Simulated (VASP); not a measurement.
Runs of VASP 6.6.1 on CdSe. The structure is that of space group F-43m (No. 216), or close to it. The cells are those of the table. 

| task | level | cell | k mesh | gap on the mesh (eV) | pressure (GPa) |
| --- | --- | --- | --- | --- | --- |
| dielectric tensor | r2SCAN | a = 4.252 Å, angles 60.0°, 2 atoms | 6 × 6 × 6 | 1.16 | - |
| single point | PBE | a = 4.469 Å, angles 60.0°, 2 atoms | 4 × 4 × 4 | 0.35 | -2.0 |
| dielectric tensor | r2SCAN | a = 4.295 Å, angles 60.0°, 2 atoms | 6 × 6 × 6 | 1.09 | - |
| single point | PBE | a = 4.512 Å, angles 60.0°, 2 atoms | 4 × 4 × 4 | 0.29 | -2.9 |
| dielectric tensor | r2SCAN | a = 4.165 Å, angles 60.0°, 2 atoms | 6 × 6 × 6 | (a) | - |
| dielectric tensor | r2SCAN | a = 4.208 Å, angles 60.0°, 2 atoms | 6 × 6 × 6 | 1.23 | - |
| single point | PBE | a = 4.425 Å, angles 60.0°, 2 atoms | 4 × 4 × 4 | 0.41 | (b) |
| single point | PBE | a = 4.338 Å, angles 60.0°, 2 atoms | 4 × 4 × 4 | 0.54 | 1.9 |
| dielectric tensor | r2SCAN | a = 4.338 Å, angles 60.0°, 2 atoms | 6 × 6 × 6 | 1.03 | - |

Alike in all rows: potentials or basis VASP PAW PBE potentials, release 64 (Cd, Se); no spin polarisation; cutoff (eV) 520; smearing gaussian 0.01 eV.

Problem. Estimate the missing entries.

Solution. (a) 1.30; (b) -0.9.

Caveats: some runs use coarse meshes; the structure was generated, so it needn't be the stable form of CdSe; the PAW data sets were made with another functional, which shifts forces and pressure a little (at least some runs); semilocal functionals underestimate gaps, and a narrow one can read as zero (at least some runs).

A k mesh can miss the band edges, and the runs leave out spin-orbit coupling on Cd, Se.

Timing: 9 timed runs behind this (inputs of 2 atoms) took 3.8 s to 33 min of wall time each (median 23 min), on one MPI rank of AMD EPYC 9R45 (Zen 5). Launch command: `mpirun -np 1 vasp_std > vasp.out`. The hosts were shared, so the times are rough.
